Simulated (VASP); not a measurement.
HfS2: single point with PBE+D3(BJ)

System: HfS2, a slab with vacuum.

```
S Hf
1.0
     3.61785    0.00000    0.00000
    -1.80893    3.13315    0.00000
     0.00000    0.00000   28.36924
S Hf
2 1
Direct
  0.33333 0.66667 0.64696
  0.66667 0.33333 0.75035
  0.00000 0.00000 0.69955
```

```
Program             : VASP 6.6.1
Task                : single point
Functional          : PBE
Dispersion          : D3(BJ)
Potentials or basis : VASP PAW PBE potentials, release 64 (S, Hf_pv)
Cutoff              : 400 eV
k mesh              : 18 × 18 × 1
Occupations         : gaussian, width 0.04 eV
Spin                : no spin polarisation
```

```json
{"Largest force": "0.451 eV/Å", "Band gap on the k mesh": "1.19 eV (least direct gap 2.07 eV)", "Dispersion energy per atom": "-0.228 eV"}
```

Forces on the atoms (eV/Å):
```
S    0.000  0.000  0.417
S    0.000  0.000  0.033
Hf   0.000  0.000 -0.451
```

Levels at points of the mesh, in eV from the valence-band top:
| k point | band 7 | band 8 | band 9 | band 10 | band 11 | band 12 | band 13 | band 14 | band 15 | band 16 |
| --- | --- | --- | --- | --- | --- | --- | --- | --- | --- | --- |
| (0.00, 0.00, 0.00) | -2.57 | -2.57 | -0.96 | 0.00 | 0.00 | 2.07 | 2.07 | 2.72 | 5.29 | 5.64 |
| (0.50, 0.00, 0.00) | -3.05 | -2.40 | -2.35 | -1.34 | -1.03 | 1.19 | 4.16 | 4.27 | 6.20 | 6.23 |

Wall time 3.2 min on 1 thread of Intel Xeon 8481C (shared host), peak memory 0.39 GiB.

Caveat: spin-orbit coupling is left out, which moves the levels of the heavy elements.
